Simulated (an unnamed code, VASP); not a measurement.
# Two plane-wave programs on Ba3MgCd

```
Ba Mg Cd
1.0
     5.28233    0.00000    0.00000
     0.00000    5.28233    0.00000
     0.00000    0.00000    5.28233
Ba Mg Cd
3 1 1
Direct
  0.00000 0.50000 0.50000
  0.50000 0.00000 0.50000
  0.50000 0.50000 0.00000
  0.00000 0.00000 0.00000
  0.50000 0.50000 0.50000
```

Alike in both runs: task relaxation of cell and atoms; functional PBE; k mesh 4 × 4 × 4; occupations gaussian, width 0.1 eV; no spin polarisation.

|  | VASP | unnamed code |
| --- | --- | --- |
| version | VASP 6.6.1 | unnamed code |
| potentials or method | VASP PAW PBE potentials, release 64 (Ba_sv, Mg, Cd), cutoff 600 eV | scalar-relativistic, plane waves, PAW |
| valence electrons in the cell | 44 | 60 |

The unnamed code gave:

| Quantity | Value |
| --- | --- |
| gap on the k mesh at the Fermi level, each at its own relaxed structure (eV) | none |
| relaxed volume (Å³/atom) | 57.54 |
| relaxed cell length with the largest relative difference (Å) | 6.601 |

Task: Which values does VASP return?

Result: gap on the k mesh at the Fermi level, each at its own relaxed structure (eV): none; relaxed volume (Å³/atom): 58.21; relaxed cell length with the largest relative difference (Å): 6.627.

A gap of «none» marks a metal or a gap that the smearing closes. VASP's potentials hold 44 valence electrons a cell and the unnamed code's 60, so a difference there can come from the potentials and not from the codes.

Spin-orbit coupling is off throughout. Noted on VASP's run: the volume moved by over 15 %.

Cost of the runs:

- unnamed code: 46 s of wall time on 1 thread of an Arm Neoverse V2, started by `dft run input.yaml --threads 1 --pin off --max-ram 2560MiB --backend cpu --events-out ev --progress --plain --runs-dir out`.

Each time is that of a single run on a host shared with other jobs, which can slow it. The unnamed code's time covers its whole relaxation, of 10 steps. The unnamed code was a development build. These times show the scale of the cost.
